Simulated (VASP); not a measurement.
Crystal: Rb.

```
Rb
1.0
     0.00000    4.89919    4.89919
     4.89919    0.00000    4.89919
     4.89919    4.89919    0.00000
Rb
2
Direct
  0.12500 0.12500 0.12500
  0.87500 0.87500 0.87500
```

This isn't the form of Rb at room conditions, which is bcc.

* Program: VASP 6.6.1
* Task: relaxation of cell and atoms
* Functional: revPBE
* Potentials or basis: VASP PAW PBE potentials, release 64 (Rb_sv)
* Cutoff: 600 eV
* k mesh: 6 × 6 × 6
* Occupations: fermi-dirac, width 0.1 eV
* Spin: no spin polarisation

At the start: pressure 0.4 GPa; volume 117.59 Å³/atom.

Where does the relaxation end?

Over 5 steps the energy falls by 34.5 meV/atom and the volume is 157.66 Å³/atom (+34.1 %); space group Fd-3m (No. 227, to 0.1 Å) before and after.

Step by step:
```csv
step,energy change (eV),largest force (eV/Å),pressure (GPa),volume (Å³)
1,0.0000,0.0000,0.35,235.18
2,-0.0179,0.0000,0.28,244.14
3,-0.0541,0.0000,0.14,272.36
4,-0.0653,0.0000,-0.05,335.17
5,-0.0690,0.0000,-0.01,315.32
```

Final structure:
```
Rb
1.0
     0.00000    5.40226    5.40226
     5.40226    0.00000    5.40226
     5.40226    5.40226    0.00000
Rb
2
Cartesian
  1.3506 1.3506 1.3506
  9.4539 9.4539 9.4539
```

Caveat: the volume moved by over 15 % at a fixed basis, so the end points are rough; the PAW data sets were made with another functional, which shifts forces and pressure a little.

Run time: the revPBE cell relaxation behind this (2 atoms in its input) needed 8.4 min of wall time on one MPI rank of virtual AMD Turin. Command: `mpirun -np 1 vasp_std > vasp.out`. The host was shared with other jobs, which can slow a run.
